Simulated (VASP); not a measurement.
Input of a VASP 6.6.1 run:

Contents of INCAR:

```
SYSTEM = Be3SbS4
PREC = Accurate
ENCUT = 600
EDIFF = 1E-6
ISMEAR = -1
SIGMA = 0.1
LREAL = .FALSE.
LASPH = .TRUE.
NELM = 120
ALGO = Normal
ISIF = 2
LWAVE = .FALSE.
LCHARG = .FALSE.
GGA = PS
NBANDS = 28
GGA_COMPAT = .FALSE.
```

File KPOINTS:

```
Automatic mesh
0
G
  7 7 7
  0 0 0
```

The input POSCAR:

```
Be3SbS4
1.0
   -3.3248470000      3.3248470000      3.3248470000
    3.3248470000     -3.3248470000      3.3248470000
    3.3248470000      3.3248470000     -3.3248470000
Sb S Be
1 4 3
Direct
    0.0000000000      0.0000000000      0.0000000000
    0.3804000000      0.3804000000      0.3804000000
    0.6196000000      0.0000000000      0.0000000000
    0.0000000000      0.0000000000      0.6196000000
    0.0000000000      0.6196000000      0.0000000000
    0.0000000000      0.5000000000      0.5000000000
    0.5000000000      0.0000000000      0.5000000000
    0.5000000000      0.5000000000      0.0000000000
```

Potentials or basis: VASP PAW PBE potentials, release 64 (Sb, S, Be).

Command:

```sh
$ cat potpaw_PBE.64/Sb/POTCAR potpaw_PBE.64/S/POTCAR potpaw_PBE.64/Be/POTCAR > POTCAR
$ mpirun -np 1 vasp_std > vasp.out
```

**Question.** Estimate the pressure.

**Answer.** 6.9 GPa.

**Question.** What does it give for the band gap on the k mesh?

**Answer.** Zero (an odd number of electrons rules out a gap without spin polarisation).

**Question.** Predict the largest force.

**Answer.** 3.912 eV/Å.

Forces on the atoms (eV/Å):
```
Sb   0.000  0.000  0.000
S    2.258  2.258  2.258
S    2.258 -2.258 -2.258
S   -2.258 -2.258  2.258
S   -2.258  2.258 -2.258
Be   0.000  0.000  0.000
Be   0.000  0.000  0.000
Be   0.000  0.000  0.000
```

Caveat: the cell stands under pressure; the PAW data sets were made with another functional, which shifts forces and pressure a little; spin-orbit coupling is left out, which moves the levels of the heavy elements; an odd number of electrons without spin polarisation forces a metal; a magnetic or distorted state may lie lower.

Timing: the PBEsol single point behind this (8 atoms in its input) took 3 min (wall time) on one MPI rank of Intel Xeon (Emerald Rapids). The host was shared, so the time is rough.
